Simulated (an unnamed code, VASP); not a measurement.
# One calculation of In3TeMo3, two programs

```xyz
7
Lattice="3.2730 1.8897 4.0973 -3.2730 1.8897 4.0973 0.0000 -3.7793 4.0973" Properties=species:S:1:pos:R:3 pbc="T T T"
In   -1.6365   -0.9448    4.0973
In    0.0000    1.8897    4.0973
In    1.6365   -0.9448    4.0973
Te    0.0000    0.0000    0.0000
Mo    1.6365    0.9448    2.0487
Mo    0.0000   -1.8897    2.0487
Mo   -1.6365    0.9448    2.0487
```

Change from the starting cell: species swapped into the NbZn3Ga3 type (R-3m, No. 166).

Alike in both runs: functional PBE; k mesh 3 × 3 × 3; occupations gaussian, width 0.2 eV; no spin polarisation.

The unnamed code relaxed the structure, and its values are those at the end. VASP's run is a single point on that final structure, the one shown.

|  | VASP | unnamed code |
| --- | --- | --- |
| version | VASP 6.6.1 | unnamed code |
| potentials or method | VASP PAW PBE potentials, release 64 (In_d, Te, Mo_sv) | scalar-relativistic, plane waves, PAW |
| plane-wave cutoff (eV) | 500 | 420 |
| valence electrons in the cell | 87 | 97 |

|  | VASP | unnamed code | unnamed code less VASP |
| --- | --- | --- | --- |
| gap on the k mesh at the Fermi level (eV) | none | none | - |
| pressure (GPa) | 0.3 | 0.3 | -0.07 |

A gap of «none» marks a metal or a gap that the smearing closes. VASP's potentials hold 87 valence electrons a cell and the unnamed code's 97, so a difference there can come from the potentials and not from the codes.

The k mesh is coarse, so the values compare programs but aren't converged. Spin-orbit coupling is off throughout.

How long it took:

- unnamed code: 46 s of wall time on 1 thread of an Arm Neoverse V2, started by `dft run input.yaml --threads 1 --pin off --max-ram 2560MiB --backend cpu --events-out ev --progress --plain --runs-dir out`.

Each run was timed once on a shared host, so it is rough. The unnamed code's time covers its whole relaxation, of 10 steps. The unnamed code was a development build. These times show the scale of the cost.
